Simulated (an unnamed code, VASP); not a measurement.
Given: the input of a run of the unnamed code on MnPt2.

input.yaml

```yaml
crystal:
  lattice:
    - [2.8584044518, 0.0, 0.0]
    - [-1.4292022259, 2.4754508696, 0.0]
    - [0.0, 0.0, 6.532504]
  atoms:
    - { symbol: Pt, position: [0.6666666667, 0.3333333333, 0.316206] }
    - { symbol: Pt, position: [0.3333333333, 0.6666666667, 0.683794] }
    - { symbol: Mn, position: [0.0, 0.0, 0.0], spin: 4.0 }
hamiltonian:
  xc: pbe
  pseudopotentials: { kind: paw }
magnetization:
  spin_polarized: true
kpoints:
  mp_grid: { grid: [11, 11, 4] }
scf:
  occupations: { method: gaussian, width: 0.017 }
output:
  forces: true
  stress: true
  eigenvalues: true
```

Potentials or basis: unnamed-code PAW.

Launch:

```console
$ dft run input.yaml --threads 2 --pin off --max-ram 5632MiB --backend cpu --events-out ev --progress --plain --runs-dir out
```

**Question.** Translate it to VASP 6.6.1. Potentials there: VASP PAW PBE potentials, release 64 (Pt, Mn_pv).

**Answer.** As run (the cutoff follows the program's own potentials):

File INCAR:

```
ALGO     = Normal         # electronic algorithm
EDIFF    = 1E-7           # SCF threshold, eV
ENCUT    = 520            # plane-wave cutoff, eV
GGA      = PE             # functional
ISIF     = 2              # what is computed and relaxed
ISMEAR   = 0              # smearing method
ISPIN    = 2              # spin polarisation
LASPH    = T              # aspherical terms in the spheres
LCHARG   = F              # write CHGCAR
LMAXMIX  = 4              # l up to which the mixer works
LORBIT   = 11             # projections on sites
LREAL    = F              # projectors in reciprocal space
LWAVE    = F              # write WAVECAR
MAGMOM   = 0 0 4          # initial moments
NBANDS   = 28             # bands
NELM     = 150            # most SCF steps
PREC     = Accurate       # precision mode
SIGMA    = 0.017          # smearing width, eV
```

Contents of KPOINTS:

```
k-points
0
Gamma
  11 11 4
```

File POSCAR:

```
MnPt2
1.0
    2.8584044518      0.0000000000      0.0000000000
   -1.4292022259      2.4754508696      0.0000000000
    0.0000000000      0.0000000000      6.5325040000
Pt Mn
2 1
Direct
    0.6666666667      0.3333333333      0.3162060000
    0.3333333333      0.6666666667      0.6837940000
    0.0000000000      0.0000000000      0.0000000000
```

Potentials or basis: VASP PAW PBE potentials, release 64 (Pt, Mn_pv).

Launch:

```sh
$ cat potpaw_PBE.64/Pt/POTCAR potpaw_PBE.64/Mn_pv/POTCAR > POTCAR
$ mpirun -np 1 vasp_std > vasp.out
```

Both were run:

|  | VASP | unnamed code | unnamed code less VASP |
| --- | --- | --- | --- |
| gap on the k mesh at the Fermi level (eV) | none | none | - |
| pressure (GPa) | -0.4 | -0.2 | +0.19 |
| traceless stress, the component that is largest in VASP (GPa) | 1.90 | 1.85 | -0.057 |
| rms of the force components (eV/Å) | 0.018 | 0.014 | -0.0042 |
| net moment per atom (μB) | 1.54 | 1.54 | -0.003 |
| size of the moment on the site where the two differ most (μB) | 3.79 | 3.77 | -0.025 |

Site moments also hang on the region over which each program counts them. Atom by atom the forces differ by 0.004 eV/Å (rms over components). A gap of «none» marks a metal or a gap that the smearing closes. VASP's potentials hold 33 valence electrons a cell and the unnamed code's 51, so a difference there can come from the potentials and not from the codes.

Spin-orbit coupling is off throughout.

Time and hardware:

- unnamed code: 18 s of wall time on 2 threads of an Arm Neoverse N1, started by `dft run input.yaml --threads 2 --pin off --max-ram 5632MiB --backend cpu --events-out ev --progress --plain --runs-dir out`.

Each time is that of a single run on a shared host, so it is rough. A run may also have computed things that aren't shown. The unnamed code was a development build. These times show the scale of the cost.
